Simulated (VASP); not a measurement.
# PtS2 in VASP: single point with PBE+D3(BJ)

Aim: the single point of PtS2 with PBE+D3(BJ).

All numbers are computed with VASP 6.6.1; they aren't measurements. Logs are shortened: lines on timing, memory, paths and dates and some standing lists are left out, and cuts for length are marked.

## Step 1: The cell of the first run

The cell holds a sheet with vacuum, 3 atoms: a = 3.541 Å, b = 3.541 Å, c = 28.720 Å, α = 90.00°, β = 90.00°, γ = 120.00°.

## Step 2: Single point, PBE+D3(BJ)

Input file INCAR:

```
SYSTEM = PtS2
ALGO     = Normal         ! electronic algorithm
DIPOL    = 0.5 0.5 0.287
EDIFF    = 1E-6           ! SCF threshold, eV
ENCUT    = 400            ! plane-wave cutoff, eV
GGA      = PE             ! functional
GGA_COMPAT= .FALSE.      
IDIPOL   = 3            
ISIF     = 2              ! what is computed and relaxed
ISMEAR   = 0              ! smearing method
IVDW     = 12             ! dispersion correction
LASPH    = .TRUE.         ! aspherical terms in the spheres
LCHARG   = .FALSE.        ! write CHGCAR
LDIPOL   = .TRUE.       
LREAL    = .FALSE.        ! projectors in reciprocal space
LWAVE    = .FALSE.        ! write WAVECAR
NBANDS   = 18             ! bands
NELM     = 120            ! most SCF steps
NELMDL   = -8           
PREC     = Accurate       ! precision mode
SIGMA    = 0.03           ! smearing width, eV
```

Input file KPOINTS:

```
k-points
0
G
  12 12 1
  0 0 0
```

Input file POSCAR:

```
PtS2
1.0
    3.5414557445      0.0000000000      0.0000000000
   -1.7707278723      3.0669906411      0.0000000000
    0.0000000000      0.0000000000     28.7200000024
S Pt
2 1
Direct
    0.3333333333      0.6666666667      0.2433204557
    0.6666666667      0.3333333333      0.3297993214
    0.0000000000      0.0000000000      0.2865598886
```

Potentials or basis: VASP PAW PBE potentials, release 64 (S, Pt).

Command:

```console
$ cat potpaw_PBE.64/S/POTCAR potpaw_PBE.64/Pt/POTCAR > POTCAR
$ mpirun -np 1 vasp_std > vasp.out
```

OUTCAR:

```text
SYSTEM = PtS2
   EDIFF = 1E-6
   ENCUT = 400
   GGA = PE
   ISIF = 2
   ISMEAR = 0
   IVDW = 12
   LASPH = .TRUE.
   LREAL = .FALSE.
   NELM = 120
   NELMDL = -8
   PREC = Accurate
 IVDW          = 12

 ion  position               nearest neighbor table
   1  0.333  0.667  0.243-   3 2.39   3 2.39   3 2.39
   2  0.667  0.333  0.330-   3 2.39   3 2.39   3 2.39
   3  0.000  0.000  0.287-   2 2.39   2 2.39   2 2.39   1 2.39   1 2.39   1 2.39

  LATTYP: Found a hexagonal cell.
 ALAT       =     3.5414557445
 C/A-ratio  =     8.1096594379

  Lattice vectors:

 A1 = (   3.5414557445,   0.0000000000,   0.0000000000)
 A2 = (  -1.7707278723,   3.0669906411,   0.0000000000)
 A3 = (   0.0000000000,   0.0000000000,  28.7200000024)

Analysis of symmetry for initial positions (statically):
=====================================================================
 Subroutine PRICEL returns:
 Original cell was already a primitive cell.

 Routine SETGRP: Setting up the symmetry group for a
 hexagonal supercell.

 Subroutine GETGRP returns: Found 12 space group operations
 (whereof  6 operations were pure point group operations)
 out of a pool of 24 trial point group operations.

The static configuration has the point symmetry C_3v.
 The point group associated with its full space group is D_3d.

Analysis of symmetry for dynamics (positions and initial velocities):
=====================================================================
 Subroutine PRICEL returns:
 Original cell was already a primitive cell.

 Routine SETGRP: Setting up the symmetry group for a
 hexagonal supercell.

 Subroutine GETGRP returns: Found 12 space group operations
 (whereof  6 operations were pure point group operations)
 out of a pool of 24 trial point group operations.

The dynamic configuration has the point symmetry C_3v.
 The point group associated with its full space group is D_3d.

 Subroutine INISYM returns: Found 12 space group operations
 (whereof  6 operations are pure point group operations),
 and found     1 'primitive' translations

----------------------------------------------------------------------------------------

                                     Primitive cell

  volume of cell :     311.9455

  direct lattice vectors                    reciprocal lattice vectors
     3.541455744  0.000000000  0.000000000     0.282369758  0.163026256  0.000000000
    -1.770727872  3.066990641  0.000000000     0.000000000  0.326052511  0.000000000
     0.000000000  0.000000000 28.720000002     0.000000000  0.000000000  0.034818942

  length of vectors
     3.541455744  3.541455745 28.720000002     0.326052511  0.326052511  0.034818942

  position of ions in fractional coordinates (direct lattice)
     0.333333333  0.666666667  0.243320456
     0.666666667  0.333333333  0.329799321
     0.000000000  0.000000000  0.286559889

  ion indices of the primitive-cell ions
   primitive index   ion index
                 1           1
                 2           2
                 3           3

----------------------------------------------------------------------------------------

 KPOINTS: k-points

Automatic generation of k-mesh.
 Grid dimensions read from file:
 generate k-points for:   12   12    1

 Generating k-lattice:

  Cartesian coordinates                     Fractional coordinates (reciprocal lattice)
     0.023530813  0.013585521  0.000000000     0.083333333  0.000000000  0.000000000
     0.000000000  0.027171043  0.000000000     0.000000000  0.083333333  0.000000000
     0.000000000  0.000000000  0.034818942     0.000000000  0.000000000  1.000000000

  Length of vectors
     0.027171043  0.027171043  0.034818942

  Shift w.r.t. Gamma in fractional coordinates (k-lattice)
     0.000000000  0.000000000  0.000000000

 Subroutine IBZKPT returns following result:
 ===========================================

 Found     19 irreducible k-points:

 Following reciprocal coordinates:
            Coordinates               Weight
  0.000000  0.000000  0.000000      1.000000
  0.083333  0.000000  0.000000      6.000000
  0.166667  0.000000  0.000000      6.000000
  0.250000  0.000000  0.000000      6.000000
  0.333333  0.000000  0.000000      6.000000
  0.416667  0.000000  0.000000      6.000000
[... 11 lines left out ...]
  0.333333  0.250000  0.000000     12.000000
  0.333333  0.333333  0.000000      2.000000
   k-points           NKPTS =     19   k-points in BZ     NKDIM =     19   number of bands    NBANDS=     18
   number of dos      NEDOS =    301   number of ions     NIONS =      3
   total plane-waves  NPLWV = 110592
   dimension x,y,z NGX =    24 NGY =   24 NGZ =  192
   dimension x,y,z NGXF=    48 NGYF=   48 NGZF=  384
   ions per type =               2   1
   NGX,Y,Z   is equivalent  to a cutoff of  11.27, 11.27, 11.11 a.u.
   NGXF,Y,Z  is equivalent  to a cutoff of  22.53, 22.53, 22.23 a.u.
 SYSTEM =  PtS2
   PREC   = accura    normal or accurate (medium, high low for compatibility)
   ISTART =      0    job   : 0-new  1-cont  2-samecut
   ICHARG =      2    charge: 1-file 2-atom 10-const
   ISPIN  =      1    spin polarized calculation?
   LNONCOLLINEAR =      F non collinear calculations
   LSORBIT =      F    spin-orbit coupling
   LASPH  =      T    aspherical Exc in radial PAW
   ENCUT  =  400.0 eV  29.40 Ry    5.42 a.u.   5.78  5.78 46.84*2*pi/ulx,y,z
   NELM   =    120;   NELMIN=  2; NELMDL= -8     # of ELM steps
   EDIFF  = 0.1E-05   stopping-criterion for ELM
   LREAL  =      F    real-space projection
[... 7 lines left out ...]
   TEBEG  =    0.0;   TEEND  =   0.0 temperature during run
   PSTRESS=    0.0 pullay stress
   NELECT =      22.0000    total number of electrons
   NUPDOWN=      -1.0000    fix difference up-down
   EMIN   =  10.00;   EMAX   =-10.00  energy-range for DOS
   EFERMI =   0.00;   METHOD = LEGACY
   ISMEAR =     0;   SIGMA  =   0.03  broadening in eV -4-tet -1-fermi 0-gaus
   EFERMI_NEDOS =   21; number of points for ismear=-14 and -15
   IALGO  =     38    algorithm
   IMIX   =      4    mixing-type and parameters
     AMIX     =   0.40;   BMIX     =  1.00
     AMIX_MAG =   1.60;   BMIX_MAG =  1.00
  volume/ion in A,a.u.               =     103.98       701.70
  Fermi-wavevector in a.u.,A,eV,Ry     =   0.676378  1.278169  6.224492  0.457487
  Thomas-Fermi vector in A             =   1.753673
   LORBIT       =      0    0 simple, 1 ext, 2 COOP (PROOUT), +10 PAW based schemes
   GGA     = PE    functional components
   LHFCALC =     F    Hartree Fock is set to
   AEXX    =    0.0000 exact exchange contribution
   IVDW    =    12    specifies the selected vdW correction
   LEPSILON=     F    determine dielectric tensor
   LRPA    =     F    only Hartree local field effects (RPA)
 non-spin polarized calculation
 Gauss-broadening in eV      SIGMA  =   0.03
  energy-cutoff  :      400.00
  volume of cell :      311.95
 maximum number of plane-waves:      5708
 NGX is ok and might be reduce to    24

 dipolmoment           0.000000      0.000000     -0.000000 electrons x Angstroem

 number of electron      21.9999994 magnetization

 dipolmoment           0.000000      0.000000      0.000001 electrons x Angstroem

 Free energy of the ion-electron system (eV)
  ---------------------------------------------------
  ext. energy  EPLUGINS =         0.00000000
  ---------------------------------------------------
  free energy    TOTEN  =       -15.45241167 eV

  energy without entropy =      -15.45241167  energy(sigma->0) =      -15.45241167

 E-fermi :  -3.9948     XC(G=0):  -2.3405

 val. band max:       -4.2003144221   @ k =   0.1667   0.1667   0.0000
 cond. band min:      -2.3744255821   @ k =   0.2500   0.0000   0.0000
 fundamental gap:      1.8258888400
 Fermi energy:        -3.9947595176

 k-point     1 :       0.0000    0.0000    0.0000
  band No.  band energies     occupation
      1     -18.2230      2.00000
      2     -16.0223      2.00000
      3      -9.7256      2.00000
      4      -9.7256      2.00000
      5      -9.4546      2.00000
      6      -7.0634      2.00000
[... 10 lines left out ...]
     17       2.1158      0.00000
     18       2.5148      0.00000

 k-point     2 :       0.0833    0.0000    0.0000
  band No.  band energies     occupation
      1     -18.1355      2.00000
      2     -16.0406      2.00000
      3      -9.7208      2.00000
      4      -9.6712      2.00000
      5      -9.3736      2.00000
      6      -7.1971      2.00000
[... 10 lines left out ...]
     17       2.3786      0.00000
     18       2.6608      0.00000

 k-point     3 :       0.1667    0.0000    0.0000
  band No.  band energies     occupation
      1     -17.8838      2.00000
      2     -16.0911      2.00000
      3      -9.6873      2.00000
      4      -9.5265      2.00000
      5      -9.1431      2.00000
      6      -7.6406      2.00000
[... 10 lines left out ...]
     17       2.8149      0.00000
     18       2.8918      0.00000

 k-point     4 :       0.2500    0.0000    0.0000
  band No.  band energies     occupation
      1     -17.5040      2.00000
      2     -16.1598      2.00000
      3      -9.6211      2.00000
      4      -9.3500      2.00000
      5      -8.8676      2.00000
      6      -8.2488      2.00000
[... 270 lines left out ...]
      4      -9.3046      2.00000
      5      -8.7461      2.00000
      6      -7.9467      2.00000
[... 10 lines left out ...]
     17       5.1255      0.00000
     18       5.1830      0.00000

 k-point    18 :       0.3333    0.2500    0.0000
  band No.  band energies     occupation
      1     -16.3777      2.00000
      2     -16.2881      2.00000
      3      -9.8884      2.00000
      4      -9.3371      2.00000
      5      -8.8598      2.00000
      6      -7.7495      2.00000
[... 10 lines left out ...]
     17       5.2233      0.00000
     18       5.6582      0.00000

 k-point    19 :       0.3333    0.3333    0.0000
  band No.  band energies     occupation
      1     -16.2982      2.00000
      2     -16.2982      2.00000
      3      -9.5497      2.00000
      4      -9.3541      2.00000
      5      -9.3541      2.00000
      6      -7.6484      2.00000
[... 10 lines left out ...]
     17       5.2698      0.00000
     18       5.3771      0.00000

------------------------ aborting loop because EDIFF is reached ----------------------------------------

 vacuum level on the upper side and lower side of the slab       (xc-potential included)        -0.008        -0.008

 Edisp (eV)   -0.82767

 E8    (eV) :    -0.3564

  FORCE on cell =-STRESS in cart. coord.  units (eV):
  Direction    XX          YY          ZZ          XY          YZ          ZX
  --------------------------------------------------------------------------------------
  -------------------------------------------------------------------------------------
  Total      -0.17781    -0.17781    -0.12013     0.00000     0.00000    -0.00000
  in kB      -0.91326    -0.91326    -0.61700     0.00000     0.00000    -0.00000
  external pressure =       -0.81 kB  Pullay stress =        0.00 kB

 VOLUME and BASIS-vectors are now :
 -----------------------------------------------------------------------------
  energy-cutoff  :      400.00
  volume of cell :      311.95
      direct lattice vectors                 reciprocal lattice vectors
     3.541455744  0.000000000  0.000000000     0.282369758  0.163026256  0.000000000
    -1.770727872  3.066990641  0.000000000     0.000000000  0.326052511  0.000000000
     0.000000000  0.000000000 28.720000002     0.000000000  0.000000000  0.034818942

 POSITION                                       TOTAL-FORCE (eV/Angst)
 -----------------------------------------------------------------------------------
     -0.00000      2.04466      6.98816         0.000000      0.000000      0.038921
      1.77073      1.02233      9.47184        -0.000000      0.000000     -0.038921
      0.00000      0.00000      8.23000         0.000000      0.000000      0.000000
 -----------------------------------------------------------------------------------
    total drift:                               -0.000000     -0.000000      0.000028

  FREE ENERGIE OF THE ION-ELECTRON SYSTEM (eV)
  ---------------------------------------------------
  free  energy   TOTEN  =       -16.2800825882 eV

  energy  without entropy=      -16.2800825882  energy(sigma->0) =      -16.28008259

 vacuum level on the upper side and lower side of the slab         2.138         2.138
```

It took 2.6 min on 1 thread of Intel Xeon 8481C, shared host; peak memory 0.35 GiB.

What came out:

| Item | Value |
| --- | --- |
| Free energy | -16.2801 eV |
| Largest force | 0.039 eV/Å |
| Band gap on the k mesh | 1.83 eV (least direct gap 1.97 eV) |
| Dispersion energy per atom | -0.276 eV |

Forces on the atoms (eV/Å):
```
S    0.000  0.000  0.039
S    0.000  0.000 -0.039
Pt   0.000  0.000  0.000
```

Levels at points of the mesh, in eV from the valence-band top:
```tsv
k point	band 7	band 8	band 9	band 10	band 11	band 12	band 13	band 14	band 15	band 16
(0.00, 0.00, 0.00)	-2.86	-0.82	-0.69	-0.22	-0.22	3.25	3.25	5.43	5.80	6.24
(0.50, 0.00, 0.00)	-2.14	-2.11	-1.94	-1.67	-1.42	2.90	3.03	5.55	6.79	8.45
```

Caveat: spin-orbit coupling is left out, which moves the levels of the heavy elements.
